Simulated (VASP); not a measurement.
# Al14PO24 (a cell with a defect) in VASP: notebook

Al14PO24 (a cell with a defect) is run at these levels: PBE; tasks: single point.

Everything below comes from runs of VASP 6.6.1. Logs are shortened: lines on timing, memory, paths and dates and some standing lists are left out, and cuts for length are marked.

### Step 1. The cell of the first run

The cell holds a defect, 39 atoms: a = 5.181 Å, b = 10.361 Å, c = 10.361 Å, α = 55.29°, β = 55.29°, γ = 55.29°.

### Step 2. Single point, PBE, collinear spin

File INCAR:

```
PREC     = Accurate       # precision mode
ENCUT    = 520            # plane-wave cutoff, eV
EDIFF    = 1E-6           # SCF threshold, eV
ISMEAR   = -1             # smearing method
SIGMA    = 0.01           # smearing width, eV
LREAL    = Auto         
LASPH    = True           # aspherical terms in the spheres
NELM     = 200            # most SCF steps
ALGO     = Normal         # electronic algorithm
ISIF     = 2              # what is computed and relaxed
LWAVE    = False          # write WAVECAR
LCHARG   = False          # write CHGCAR
ISPIN    = 2              # spin polarisation
MAGMOM   = 0 0 0 0 0 0 0 0 0 0 0 0 0 0 0 0 0.03 0 0 0.29 0.02 0.01 0.01 0.04 0.02 0.02 0.46 0.09 0.38 0.02 0.02 0.01 0.03 0.02 0.18 0.01 0.02 0.14 0.07 # initial moments
LORBIT   = 11             # projections on sites
NUPDOWN  = 2.0            # fixed moment
GGA      = PE             # functional
NELECT   = 190.0        
NBANDS   = 124            # bands
GGA_COMPAT= False
```

File KPOINTS:

```
regular mesh
0
Gamma
  1 1 1
```

File POSCAR:

```
Al14PO24
1.0
    2.4039417622      1.3879164235      4.3742070937
   -4.8078835245      2.7758328471      8.7484141875
    0.0000000000     -5.5516656942      8.7484141875
P Al O
1 14 24
Direct
    0.6689852855      0.3298466089      0.3327850211
    0.1517973781      0.0753952117      0.0665703508
    0.3559116398      0.1732316184      0.1732410946
    0.6498042359      0.3217476005      0.8255655165
    0.8473545485      0.4242962987      0.9301773367
    0.1406154138      0.0836607778      0.5648144948
    0.3523570269      0.1777060314      0.6731516724
    0.6368890079      0.8258543086      0.3266079026
    0.8484553629      0.9269591654      0.4257466249
    0.1207958613      0.5652568887      0.0905550481
    0.3455480771      0.6818901509      0.1726364580
    0.6504400341      0.8267524490      0.8210694205
    0.8560806843      0.9270671840      0.9219089040
    0.1652820828      0.5692377956      0.5663155586
    0.3550883379      0.6778594744      0.6805378122
    0.4413957705      0.0295879184      0.3732073547
    0.9227324701      0.1386073098      0.2850151797
    0.0341025783      0.3682770503      0.2189977840
    0.7498138248      0.2206593954      0.0269781743
    0.3222611099      0.2769868401      0.4529135844
    0.5656020173      0.4553512285      0.1430653024
    0.4461369988      0.0295129367      0.8700225411
    0.9453900319      0.1310424990      0.7660263265
    0.0501396388      0.3763181169      0.7191765130
    0.7501497921      0.2223698818      0.5169536931
    0.2511690008      0.2746751037      0.9697885781
    0.5052875282      0.4791665775      0.6482912097
    0.4394697108      0.5179623808      0.3681951668
    0.9453692326      0.6454452097      0.2574252238
    0.0556913646      0.8810871385      0.2211883328
    0.7455429551      0.7227694162      0.0278136911
    0.2471240348      0.7766740292      0.4703238732
    0.5501499672      0.9748357547      0.1234129609
    0.4373129349      0.5275898275      0.8868097898
    0.9390124954      0.6230312525      0.7815271258
    0.0539152096      0.8778356521      0.7192520865
    0.7547539385      0.7192550661      0.5252047665
    0.2516284534      0.7783723285      0.9705773080
    0.5493579687      0.9712567030      0.6243059284
```

Potentials or basis: VASP PAW PBE potentials, release 64 (P, Al, O).

On the command line:

```sh
cat potpaw_PBE.64/P/POTCAR potpaw_PBE.64/Al/POTCAR potpaw_PBE.64/O/POTCAR > POTCAR
mpirun -np 1 vasp_gam > vasp.out
```

OUTCAR:

```text
PREC = Accurate
   ENCUT = 520
   EDIFF = 1E-6
   ISMEAR = -1
   LREAL = Auto
   LASPH = True
   NELM = 200
   ISIF = 2
   ISPIN = 2
   LORBIT = 11
   NUPDOWN = 2.0
   GGA = PE
   NELECT = 190.0

 ion  position               nearest neighbor table
   1  0.669  0.330  0.333-  20 1.70  18 1.71  25 1.74  28 1.74  17 1.82  21 1.83   7 2.76   3 2.79
                            11 2.86
   2  0.152  0.075  0.067-  30 1.85  22 1.85  19 1.86  26 1.95  33 1.98  17 2.17   3 2.68   5 2.79
                            13 2.82   9 2.87   7 3.21  11 3.21   3 3.25
   3  0.356  0.173  0.173-  18 1.86  19 1.86  16 1.87  33 1.94  26 1.99  17 2.00   2 2.68   8 2.78
                             4 2.79   1 2.79   6 3.21  10 3.21   2 3.25
   4  0.650  0.322  0.826-  27 1.83  23 1.87  26 1.88  19 1.96  24 1.96  34 2.06   5 2.68   3 2.79
                             7 2.81  15 2.84  13 3.23   5 3.28
   5  0.847  0.424  0.930-  35 1.87  26 1.87  21 1.93  34 1.95  19 1.99  24 2.04   4 2.68   2 2.79
                            10 2.91  14 2.91   4 3.28  12 3.29
   6  0.141  0.084  0.565-  25 1.85  16 1.85  36 1.92  23 1.95  39 2.02  20 2.12   7 2.70   9 2.83
                            13 2.86   3 3.21   7 3.22  15 3.29
   7  0.352  0.178  0.673-  22 1.86  24 1.87  25 1.87  20 1.96  23 1.98  39 2.01   6 2.70   1 2.76
                            12 2.81   4 2.81  14 3.20   2 3.21   6 3.22
   8  0.637  0.826  0.327-  29 1.84  32 1.85  33 1.90  16 1.97  37 1.98  30 2.06   9 2.68   3 2.78
                            15 2.82  11 2.84   9 3.23  13 3.30
   9  0.848  0.927  0.426-  39 1.87  32 1.87  17 1.94  30 1.96  16 1.99  37 2.01   8 2.68   6 2.83
[... 23 lines left out ...]
  26  0.251  0.275  0.970-   5 1.87   4 1.88   2 1.95   3 1.99
  27  0.505  0.479  0.648-   4 1.83  15 1.90  14 1.90
  28  0.439  0.518  0.368-   1 1.74  11 1.87  14 1.89
  29  0.945  0.645  0.257-   8 1.84  10 1.87  11 1.91
  30  0.056  0.881  0.221-   2 1.85  11 1.89   9 1.96   8 2.06
  31  0.746  0.723  0.028-  11 1.86  10 1.87  12 1.99  13 2.01
  32  0.247  0.777  0.470-   8 1.85   9 1.87  14 1.98  15 2.07
  33  0.550  0.975  0.123-   8 1.90  13 1.91   3 1.94   2 1.98
  34  0.437  0.528  0.887-  10 1.89  15 1.91   5 1.95   4 2.06
  35  0.939  0.623  0.782-   5 1.87  12 1.88  15 2.05  14 2.09
  36  0.054  0.878  0.719-  15 1.85   6 1.92  12 1.97  13 1.97
  37  0.755  0.719  0.525-  15 1.87  14 1.91   8 1.98   9 2.01
  38  0.252  0.778  0.971-  13 1.88  12 1.89  11 1.96  10 2.12
  39  0.549  0.971  0.624-   9 1.87  12 1.88   7 2.01   6 2.02

  LATTYP: Found a base centered monoclinic cell.
 ALAT       =    14.1357249094
 B/A-ratio  =     0.6802457681
 C/A-ratio  =     0.3664920514
 COS(beta)  =    -0.1016821369

  Lattice vectors:

 A1 = (   7.2118252867,  -1.3879164236,  -4.3742070938)
 A2 = (   2.4039417622,   6.9395821177,  -4.3742070938)
 A3 = (   2.4039417622,   1.3879164235,   4.3742070937)

Analysis of symmetry for initial positions (statically):
=====================================================================
 Subroutine PRICEL returns:
 Original cell was already a primitive cell.

 Routine SETGRP: Setting up the symmetry group for a
 base centered monoclinic supercell.

 Subroutine GETGRP returns: Found  1 space group operations
[... 234 lines left out ...]
 Fermi energy:         5.6872157030

 spin component 1

 k-point     1 :       0.0000    0.0000    0.0000
  band No.  band energies     occupation
      1     -14.7658      1.00000
      2     -13.3799      1.00000
      3     -12.9631      1.00000
      4     -12.8067      1.00000
      5     -12.7467      1.00000
      6     -12.5191      1.00000
[... 99 lines left out ...]
    106      14.6704      0.00000
    107      14.8559      0.00000
 Fermi energy:         5.6445061090

 spin component 2

 k-point     1 :       0.0000    0.0000    0.0000
  band No.  band energies     occupation
      1     -14.6639      1.00000
      2     -13.2774      1.00000
      3     -12.8313      1.00000
      4     -12.6998      1.00000
      5     -12.5351      1.00000
      6     -12.4617      1.00000
[... 99 lines left out ...]
    106      14.6922      0.00000
    107      14.8905      0.00000
 [bands above 107 left out]

------------------------ aborting loop because EDIFF is reached ----------------------------------------

  FORCE on cell =-STRESS in cart. coord.  units (eV):
  Direction    XX          YY          ZZ          XY          YZ          ZX
  --------------------------------------------------------------------------------------
  -------------------------------------------------------------------------------------
  Total      -18.0515137    -15.0632282    -10.4755758     -2.3921271      1.0505117      0.6407169
  in kB      -82.5707763    -68.9018366    -47.9171133    -10.9420073      4.8052242      2.9307509
  external PRESSURE =     -66.4632420 kB  Pullay stress =       0.0000000 kB

 VOLUME and BASIS-vectors are now :
 -----------------------------------------------------------------------------
  energy-cutoff  :      520.00
  volume of cell :      350.27
      direct lattice vectors                 reciprocal lattice vectors
     2.403941762  1.387916424  4.374207094     0.207991728  0.120084080  0.076204287
    -4.807883525  2.775832847  8.748414187    -0.103995864  0.060042040  0.038102144
     0.000000000 -5.551665694  8.748414187    -0.000000000 -0.120084080  0.038102144

 POSITION                                       TOTAL-FORCE (eV/Angst)
 -----------------------------------------------------------------------------------
      0.02234     -0.00342      8.72326        -0.026064      0.115497      0.134528
      0.00242      0.05039      1.90597        -0.078232      0.086136     -0.013181
      0.02271      0.01306      4.58792        -0.039462      0.136392     -0.003598
      0.01517     -2.78827     12.87955        -0.141720     -0.119566     -0.079649
     -0.00298     -2.81020     15.55600         0.043822     -0.053553      0.076643
     -0.06420     -2.70827      6.28821        -0.021136     -0.042059     -0.092565
[... 31 lines left out ...]
     -3.13742     -2.87845     16.40121        -0.364523      0.696159      0.011188
     -3.34906     -0.00743     16.36165        -0.320229      0.451307     -0.032871
 -----------------------------------------------------------------------------------
    total drift:                               -0.006078      0.015546     -0.001121

  FREE ENERGIE OF THE ION-ELECTRON SYSTEM (eV)
  ---------------------------------------------------
  free  energy   TOTEN  =      -289.5346979302 eV

  energy  without entropy=     -289.5346911575  energy(sigma->0) =     -289.53469454

 total charge

# of ion       s       p       d       tot
------------------------------------------
    1        0.842   1.233   0.000   2.076
    2        0.307   0.382   0.000   0.689
    3        0.306   0.393   0.000   0.699
    4        0.304   0.387   0.000   0.690
    5        0.300   0.373   0.000   0.673
    6        0.293   0.363   0.000   0.656
[... 31 lines left out ...]
   38        1.544   3.588   0.000   5.132
   39        1.545   3.606   0.000   5.151
--------------------------------------------------
tot         42.166  92.876   0.000 135.041

 magnetization (x)

# of ion       s       p       d       tot
------------------------------------------
    1       -0.002  -0.004   0.000  -0.006
    2       -0.000   0.000   0.000   0.000
    3       -0.000   0.000   0.000  -0.000
    4       -0.001  -0.002   0.000  -0.003
    5       -0.001  -0.000   0.000  -0.001
    6       -0.001   0.000   0.000  -0.000
[... 31 lines left out ...]
   38        0.002   0.123   0.000   0.125
   39        0.001   0.057   0.000   0.058
--------------------------------------------------
tot          0.012   1.690   0.000   1.701
```

It took 9.7 min on 1 thread of Intel Xeon 8481C, shared host; peak memory 0.72 GiB.

Results:

| Item | Value |
| --- | --- |
| Free energy | -289.5347 eV |
| Largest force | 0.810 eV/Å |
| Net moment | 2.00 μB per cell |
| Site moments | P -0.01; Al +0.00, -0.00 (each value once); O +0.00, +0.03, +0.28, +0.01, +0.04, +0.02, +0.42, +0.09, +0.35, +0.16, +0.12, +0.06 (each value once) μB |
| Valence electrons inside the program's atomic spheres | P 2.08; Al 0.69, 0.70, 0.67, 0.66, 0.68 (each value once); O 5.17, 5.11, 5.19, 5.06, 5.18, 5.16, 5.15, 5.05, 5.14, 5.07, 5.13 (each value once) |

Forces in eV/Å, atoms in the order of the input:
```
P   -0.026  0.115  0.135
Al  -0.078  0.086 -0.013
Al  -0.039  0.136 -0.004
Al  -0.142 -0.120 -0.080
Al   0.044 -0.054  0.077
Al  -0.021 -0.042 -0.093
Al   0.059 -0.007  0.068
Al   0.106 -0.127 -0.147
Al   0.128 -0.098  0.074
Al  -0.151  0.001  0.036
Al   0.089  0.017  0.112
Al   0.033 -0.063 -0.025
Al   0.095 -0.097 -0.011
Al  -0.038  0.118  0.001
Al   0.037  0.051 -0.017
O    0.161 -0.315  0.041
O   -0.300  0.278  0.049
O    0.317 -0.546 -0.175
O    0.379 -0.704 -0.009
O   -0.110  0.655  0.153
O   -0.244  0.506  0.021
O    0.187 -0.365  0.036
O   -0.202  0.435  0.006
O    0.287 -0.253 -0.044
O    0.225 -0.589 -0.087
O   -0.355  0.631  0.024
O   -0.268  0.370  0.012
O    0.189 -0.209 -0.043
O   -0.101  0.101 -0.057
O    0.238 -0.393 -0.013
O    0.327 -0.637 -0.075
O   -0.447  0.675  0.043
O   -0.237  0.423 -0.053
O    0.208 -0.422  0.039
O   -0.282  0.383  0.068
O    0.218 -0.411 -0.016
O    0.398 -0.677 -0.011
O   -0.365  0.696  0.011
O   -0.320  0.451 -0.033
```

Caveat: the k points lie up to 1.22 Å⁻¹ apart, too coarse for converged energies, forces and pressures; the cell carries a net charge on a neutralising background, which shifts energy and pressure; the cell is charged against a uniform background, so pressure and absolute levels hang on convention; the total moment is fixed, so each spin has its own Fermi level and the state may be an excited one.

### Step 3. Single point, PBE

File INCAR:

```
PREC = Accurate
ENCUT = 520
EDIFF = 1E-6
ISMEAR = -1
SIGMA = 0.01
LREAL = Auto
LASPH = True
NELM = 120
ALGO = Normal
ISIF = 2
LWAVE = False
LCHARG = False
GGA = PE
NELECT = 192.0
NBANDS = 120
GGA_COMPAT = False
```

File KPOINTS:

```
Automatic mesh
0
Gamma
  1 1 1
```

File POSCAR:

```
Al14PO24
1.0
    2.4039417622      1.3879164235      4.3742070937
   -4.8078835245      2.7758328471      8.7484141875
    0.0000000000     -5.5516656942      8.7484141875
P Al O
1 14 24
Direct
    0.6551404668      0.3311863531      0.3381184190
    0.1501163109      0.0769319853      0.0688653677
    0.3544113730      0.1723133727      0.1740287305
    0.6450723966      0.3278596775      0.8199684643
    0.8440336392      0.4283422393      0.9293377619
    0.1488621110      0.0880465800      0.5625673787
    0.3548896096      0.1774042378      0.6726439794
    0.6482751839      0.8173015307      0.3279018379
    0.8487669146      0.9238751534      0.4291910473
    0.1055898978      0.5672037004      0.1010438118
    0.3330577480      0.6817387007      0.1749283838
    0.6482726597      0.8251737678      0.8224808579
    0.8604142482      0.9248772166      0.9224816759
    0.1864256300      0.5639111041      0.5699471883
    0.3550535158      0.6711734532      0.6842788443
    0.4434089121      0.0293554760      0.3736639972
    0.9283542184      0.1341977646      0.2854822296
    0.0312501055      0.3664701507      0.2210936120
    0.7490065603      0.2204058607      0.0278959492
    0.3200194344      0.2754936610      0.4571361264
    0.5642673450      0.4534350875      0.1454909220
    0.4468983380      0.0315084179      0.8708414159
    0.9464807637      0.1313823548      0.7673530696
    0.0549549256      0.3752310381      0.7229937161
    0.7527550630      0.2209553593      0.5188319070
    0.2483955846      0.2754820434      0.9718939283
    0.5242277305      0.4797826205      0.6430980947
    0.4426605924      0.5186047050      0.3681812022
    0.9472932758      0.6421306299      0.2628368760
    0.0569700139      0.8820976667      0.2221793086
    0.7391627214      0.7241492214      0.0309128920
    0.2495172891      0.7774501705      0.4709650122
    0.5524068916      0.9753358198      0.1236037462
    0.4301418651      0.5275393506      0.8936994666
    0.9287787041      0.6268048023      0.7873691728
    0.0567429123      0.8781245319      0.7196209097
    0.7576151724      0.7202099594      0.5287700108
    0.2536860576      0.7842955610      0.9678206971
    0.5544819226      0.9700714323      0.6260434069
```

Potentials or basis: VASP PAW PBE potentials, release 64 (P, Al, O).

On the command line:

```sh
cat potpaw_PBE.64/P/POTCAR potpaw_PBE.64/Al/POTCAR potpaw_PBE.64/O/POTCAR > POTCAR
mpirun -np 1 vasp_gam > vasp.out
```

Wall time 2.4 min (1 thread of Intel Xeon 8481C, shared host); peak memory 0.52 GiB.

The run converged. Its results:

| Item | Value |
| --- | --- |
| Free energy | -277.7483 eV |
| Largest force | 0.808 eV/Å |

Forces in eV/Å, atoms in the order of the input:
```
P   -0.010 -0.091 -0.055
Al  -0.087  0.053 -0.031
Al  -0.016  0.085  0.029
Al   0.009 -0.066 -0.021
Al   0.042 -0.062  0.063
Al  -0.112  0.026 -0.041
Al  -0.029  0.107  0.018
Al  -0.033 -0.134 -0.040
Al   0.105 -0.046  0.057
Al  -0.048  0.025 -0.043
Al   0.076  0.065  0.092
Al   0.005 -0.075 -0.044
Al   0.094 -0.053  0.053
Al  -0.024  0.054 -0.006
Al   0.018  0.091  0.024
O    0.178 -0.356  0.021
O   -0.245  0.355  0.070
O    0.307 -0.494 -0.157
O    0.378 -0.701 -0.015
O   -0.147  0.652  0.147
O   -0.297  0.567  0.022
O    0.197 -0.360  0.042
O   -0.210  0.398 -0.004
O    0.307 -0.415 -0.097
O    0.353 -0.644 -0.003
O   -0.359  0.664 -0.016
O   -0.395  0.367  0.040
O    0.090 -0.187 -0.027
O   -0.099  0.126 -0.009
O    0.239 -0.412 -0.029
O    0.395 -0.646  0.011
O   -0.397  0.704 -0.005
O   -0.208  0.422 -0.049
O    0.205 -0.371  0.055
O   -0.203  0.346  0.019
O    0.249 -0.415 -0.027
O    0.316 -0.656  0.004
O   -0.438  0.669  0.002
O   -0.209  0.409 -0.053
```

Levels at points of the mesh, in eV from the Fermi level:
```csv
k point,band 94,band 95,band 96,band 97,band 98,band 99
"(0.00, 0.00, 0.00)",-0.82,-0.61,-0.31,4.07,5.80,7.35
```

Caveat: the k points lie up to 1.22 Å⁻¹ apart, too coarse for converged energies, forces and pressures; the cell carries a net charge on a neutralising background, which shifts energy and pressure; the cell is charged against a uniform background, so pressure and absolute levels hang on convention.

[end of part 1 of 2]
